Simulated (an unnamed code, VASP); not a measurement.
# Y: VASP beside the unnamed code

Contents of INCAR:

```
PREC     = Accurate       # precision mode
ENCUT    = 520            # plane-wave cutoff, eV
EDIFF    = 1E-7           # SCF threshold, eV
ISMEAR   = -1             # smearing method
SIGMA    = 0.1            # smearing width, eV
LREAL    = F              # projectors in reciprocal space
LASPH    = T              # aspherical terms in the spheres
NELM     = 60             # most SCF steps
ALGO     = Normal         # electronic algorithm
ISIF     = 2              # what is computed and relaxed
LWAVE    = F              # write WAVECAR
LCHARG   = F              # write CHGCAR
GGA      = PE             # functional
NBANDS   = 18             # bands
```

The input KPOINTS:

```
regular mesh
0
Gamma
  11 11 11
```

POSCAR

```
Y
1.0
    0.0000000000      3.1193539461      3.1193539461
    3.1193539461      0.0000000000      3.1193539461
    3.1193539461      3.1193539461      0.0000000000
Y
2
Direct
   -0.1250000000     -0.1250000000     -0.1250000000
    0.1250000000      0.1250000000      0.1250000000
```

Input for the unnamed code:

```yaml
crystal:
  lattice:
    - [0.0, 3.1193539461, 3.1193539461]
    - [3.1193539461, 0.0, 3.1193539461]
    - [3.1193539461, 3.1193539461, 0.0]
  atoms:
    - { symbol: "Y", position: [-0.125, -0.125, -0.125] }
    - { symbol: "Y", position: [0.125, 0.125, 0.125] }
kpoints:
  mp_grid: { grid: [11, 11, 11] }
  band_path:
    path:
      - [0.0, 0.0, 0.0]
      - [0.5, 0.0, 0.5]
      - [0.625, 0.25, 0.625]
      - [0.375, 0.375, 0.75]
      - [0.0, 0.0, 0.0]
      - [0.5, 0.5, 0.5]
      - [0.5, 0.25, 0.75]
      - [0.5, 0.0, 0.5]
    npoints: 8
scf:
  occupations: { method: fermi_dirac, width: 0.1 }
hamiltonian:
  xc: pbe
  pseudopotentials: { kind: paw }
output:
  forces: true
  stress: true
  eigenvalues: true
  populations: true
  dos: { projected: true, de: 0.2, e_range: [-14, 8] }
```

Change from the starting cell: volume scaled by 0.68, PAW files.

Alike in both runs: task single point; functional PBE; k mesh 11 × 11 × 11; occupations fermi-dirac, width 0.1 eV; no spin polarisation.

|  | VASP | unnamed code |
| --- | --- | --- |
| version | VASP 6.6.1 | unnamed code |
| potentials or method | VASP PAW PBE potentials, release 64 (Y_sv) | PAW with the unnamed code's default frozen-core files, scalar-relativistic |
| plane-wave cutoff (eV) | 520 | 420 |
| valence electrons in the cell | 22 | 22 |

```csv
,VASP,unnamed code,unnamed code less VASP
pressure (GPa),5.9,5.8,-0.11
```

Run times:

|  | VASP | unnamed code |
| --- | --- | --- |
| wall time | not given | 4.8 s |
| run on | 1 core | 1 thread |
| processor | virtual AMD Turin | Arm Neoverse V1 |
| launch command | `mpirun -np 1 vasp_std > vasp.out` | `dft run input.yaml --threads 1 --pin off --max-ram 2048MiB --backend cpu --events-out ev --progress --plain --runs-dir out` |

Each time is that of a single run on a shared host, so it is rough. A run may also have computed things that aren't shown. The unnamed code was a development build.
